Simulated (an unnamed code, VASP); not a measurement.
**LiH5: VASP beside the unnamed code**

The input INCAR:

```
ALGO = Normal
EDIFF = 1E-6
ENCUT = 750
GGA = PE
GGA_COMPAT = False
ISIF = 2
ISMEAR = 0
LASPH = True
LCHARG = False
LREAL = False
LWAVE = False
NBANDS = 13
NELM = 120
PREC = Accurate
SIGMA = 0.1
```

File KPOINTS:

```
k-points
0
Gamma
  4 6 6
```

File POSCAR:

```
LiH5
1.0
    7.4657506000      0.0000000000      0.0000000000
    0.0000000000      2.3554272900      1.6615168800
    0.0000000000     -2.3554272900      1.6615168800
Li H
1 5
Direct
    0.5000000000      0.6348412100      0.6348412100
    0.1059716100      0.1093144300      0.5883037700
    0.8940283900      0.5883037700      0.1093144300
    0.1059716100      0.5883037700      0.1093144300
    0.8940283900      0.1093144300      0.5883037700
    0.0000000000      0.7028094300      0.7028094300
```

Input for the unnamed code:

```yaml
crystal:
  lattice:
    - [7.4657506, 0.0, 0.0]
    - [0.0, 2.35542729, 1.66151688]
    - [0.0, -2.35542729, 1.66151688]
  atoms:
    - { symbol: Li, position: [0.5, 0.63484121, 0.63484121] }
    - { symbol: H, position: [0.10597161, 0.10931443, 0.58830377] }
    - { symbol: H, position: [0.89402839, 0.58830377, 0.10931443] }
    - { symbol: H, position: [0.10597161, 0.58830377, 0.10931443] }
    - { symbol: H, position: [0.89402839, 0.10931443, 0.58830377] }
    - { symbol: H, position: [0.0, 0.70280943, 0.70280943] }
basis:
  ecutwfc: 420
kpoints:
  mp_grid: { grid: [4, 6, 6] }
hamiltonian:
  xc: pbe
scf:
  occupations: { method: gaussian, width: 0.1 }
  lower_state_search: "off"
output:
  forces: true
  stress: true
  eigenvalues: true
```

Alike in both runs: task single point; functional PBE; k mesh 4 × 6 × 6; occupations gaussian, width 0.1 eV; no spin polarisation.

|  | VASP | unnamed code |
| --- | --- | --- |
| version | VASP 6.6.1 | unnamed code |
| potentials or method | VASP PAW PBE potentials, release 64 (Li_sv, H) | scalar-relativistic, plane waves, PAW |
| plane-wave cutoff (eV) | 750 | 420 |
| valence electrons in the cell | 8 | 8 |

The unnamed code gave:

```
gap on the k mesh at the Fermi level (eV)                     : none
pressure (GPa)                                                : -8.7
traceless stress, the component that is largest in VASP (GPa) : 2.66
rms of the force components (eV/Å)                            : 0.448
```

**Question.** What did VASP give for the same quantities?

**Answer.** gap on the k mesh at the Fermi level (eV): none; pressure (GPa): -8.7; traceless stress, the component that is largest in VASP (GPa): 2.66; rms of the force components (eV/Å): 0.450.

Atom by atom the forces differ by 0.002 eV/Å (rms over components). A gap of «none» marks a metal or a gap that the smearing closes. With one functional, cell and mesh, what is left measures potentials, basis and numerics.

The k mesh is coarse, so the values compare programs but aren't converged.

How long it took:

|  | VASP | unnamed code |
| --- | --- | --- |
| wall time | not given | 1.7 s |
| run on | 1 core | 1 thread |
| processor | AMD EPYC 9R45 (Zen 5) | Arm Neoverse V2 |
| launch command | `mpirun -np 1 vasp_std > vasp.out` | `dft run input.yaml --threads 1 --pin off --max-ram 2048MiB --backend cpu --events-out ev --progress --plain --runs-dir out` |

Each run was timed once on a shared host, so it is rough. A run may also have computed things that aren't shown. The unnamed code was a development build. These times show the scale of the cost.
